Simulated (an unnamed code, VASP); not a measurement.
One calculation of CaSe, two programs

The input POSCAR:

```
CaSe
1.0
   -0.1013215002      2.9552396619      2.9552396619
    2.9552396619     -0.1013215002      2.9552396619
    2.9552396619      2.9552396619     -0.1013215002
Ca Se
1 1
Direct
    0.0000000000      0.0000000000      0.0000000000
    0.5000000000      0.5000000000      0.5000000000
```

File INCAR.step1:

```
SYSTEM = CaSe
PREC     = Accurate       ! precision mode
ENCUT    = 520            ! plane-wave cutoff, eV
ISMEAR   = 0              ! smearing method
SIGMA    = 0.01           ! smearing width, eV
LREAL    = .False.        ! projectors in reciprocal space
LASPH    = .True.         ! aspherical terms in the spheres
NELM     = 60             ! most SCF steps
NBANDS   = 15             ! bands
GGA      = PE             ! functional
ALGO     = Normal         ! electronic algorithm
EDIFF    = 1E-4           ! SCF threshold, eV
LWAVE    = .True.         ! write WAVECAR
LCHARG   = .False.        ! write CHGCAR
```

INCAR.step2

```
SYSTEM = CaSe
PREC     = Accurate       ! precision mode
ENCUT    = 520            ! plane-wave cutoff, eV
EDIFF    = 1E-7           ! SCF threshold, eV
ISMEAR   = 0              ! smearing method
SIGMA    = 0.01           ! smearing width, eV
LREAL    = .False.        ! projectors in reciprocal space
LASPH    = .True.         ! aspherical terms in the spheres
NELM     = 60             ! most SCF steps
ALGO     = Normal         ! electronic algorithm
ISIF     = 2              ! what is computed and relaxed
LWAVE    = .False.        ! write WAVECAR
LCHARG   = .True.         ! write CHGCAR
METAGGA  = R2SCAN         ! meta-GGA
LMIXTAU  = .True.       
LELF     = .True.         ! ELF
LVHAR    = .True.       
NBANDS   = 15             ! bands
ISTART   = 1
```

KPOINTS

```
Automatic mesh
0
Gamma
  8 8 8
  0 0 0
```

Input for the unnamed code:

```yaml
crystal:
  lattice:
    - [-0.1013215002, 2.9552396619, 2.9552396619]
    - [2.9552396619, -0.1013215002, 2.9552396619]
    - [2.9552396619, 2.9552396619, -0.1013215002]
  atoms:
    - { symbol: Ca, position: [0.0, 0.0, 0.0] }
    - { symbol: Se, position: [0.5, 0.5, 0.5] }
kpoints:
  mp_grid: { grid: [8, 8, 8] }
  band_path:
    path:
      - [0.0, 0.0, 0.0]
      - [0.5, 0.0, 0.5]
      - [0.625, 0.25, 0.625]
      - [0.375, 0.375, 0.75]
      - [0.5, 0.5, 0.5]
      - [0.5, 0.25, 0.75]
      - [0.0, 0.5, 0.5]
    npoints: 1
hamiltonian:
  xc: r2scan
scf:
  occupations: { method: fixed }
  n_extra_bands: 4
output:
  forces: true
  stress: true
  eigenvalues: true
```

Change from the starting cell: epitaxial_111 strain +3.0%.

Alike in both runs: task single point; functional r2SCAN; k mesh 8 × 8 × 8; no spin polarisation.

|  | VASP | unnamed code |
| --- | --- | --- |
| version | VASP 6.6.1 | unnamed code |
| potentials or method | VASP PAW PBE potentials, release 64 (Ca_sv, Se) | plane waves, PAW |
| plane-wave cutoff (eV) | 520 | 500 |
| occupations | gaussian, width 0.01 eV | fixed |
| valence electrons in the cell | 16 | 26 |

|  | VASP | unnamed code | unnamed code less VASP |
| --- | --- | --- | --- |
| gap on the k mesh at the Fermi level (eV) | 2.41 | 2.41 | -0.001 |
| pressure (GPa) | -1.6 | -1.8 | -0.20 |
| traceless stress, the component that is largest in VASP (GPa) | 0.92 | 0.92 | +0.006 |

VASP's potentials were made for PBE, not for r2SCAN. VASP's potentials hold 16 valence electrons a cell and the unnamed code's 26, so a difference there can come from the potentials and not from the codes.

Time and hardware:

|  | unnamed code | VASP |
| --- | --- | --- |
| wall time | 5.8 s | not given |
| run on | 2 threads | 1 core |
| processor | Arm Neoverse V1 | virtual AMD Turin |
| launch command | `dft run input.yaml --threads 2 --pin off --max-ram 2211MiB --backend cpu --events-out ev --progress --plain --runs-dir out` | `mpirun -np 1 vasp_std > vasp.out` |

Each time is that of a single run on a host shared with other jobs, which can slow it. A time includes anything else that the run computed. The unnamed code was a development build. These times show the scale of the cost.
